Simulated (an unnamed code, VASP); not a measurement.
# Be in VASP and in the unnamed code

```
Be
1.0
     2.36849    0.00000    0.00000
    -1.18424    2.05117    0.00000
     0.00000    0.00000    3.49287
Be
2
Direct
  0.33333 0.66667 0.25000
  0.66667 0.33333 0.75000
```

Change from the starting cell: strain +0.030 along x and y, -0.030 along z, atoms carried along.

Alike in both runs: task single point; functional PBEsol; k mesh 24 × 24 × 14; occupations gaussian, width 0.15 eV; no spin polarisation.

|  | VASP | unnamed code |
| --- | --- | --- |
| version | VASP 6.6.1 | unnamed code |
| potentials or method | VASP PAW PBE potentials, release 64 (Be) | scalar-relativistic, plane waves, PAW |
| plane-wave cutoff (eV) | 520 | 420 |
| valence electrons in the cell | 4 | 4 |

|  | VASP | unnamed code | unnamed code less VASP |
| --- | --- | --- | --- |
| gap on the k mesh at the Fermi level (eV) | none | none | - |
| pressure (GPa) | -7.2 | -7.5 | -0.31 |
| traceless stress, the component that is largest in VASP (GPa) | 11.34 | 11.26 | -0.073 |

VASP's potentials were made for PBE, not for PBEsol. A gap of «none» marks a metal or a gap that the smearing closes.

Run times:

|  | VASP | unnamed code |
| --- | --- | --- |
| wall time | not given | 3.4 s |
| run on | 1 core | 1 thread |
| processor | Intel Xeon 6975P-C (Granite Rapids) | Arm Neoverse V1 |
| launch command | `mpirun -np 1 vasp_std > vasp.out` | `dft run input.yaml --threads 1 --pin off --max-ram 2560MiB --backend cpu --events-out ev --progress --plain --runs-dir out` |

Each run was timed once on a shared host, so it is rough. A time includes anything else that the run computed. The unnamed code was a development build. These times show the scale of the cost.
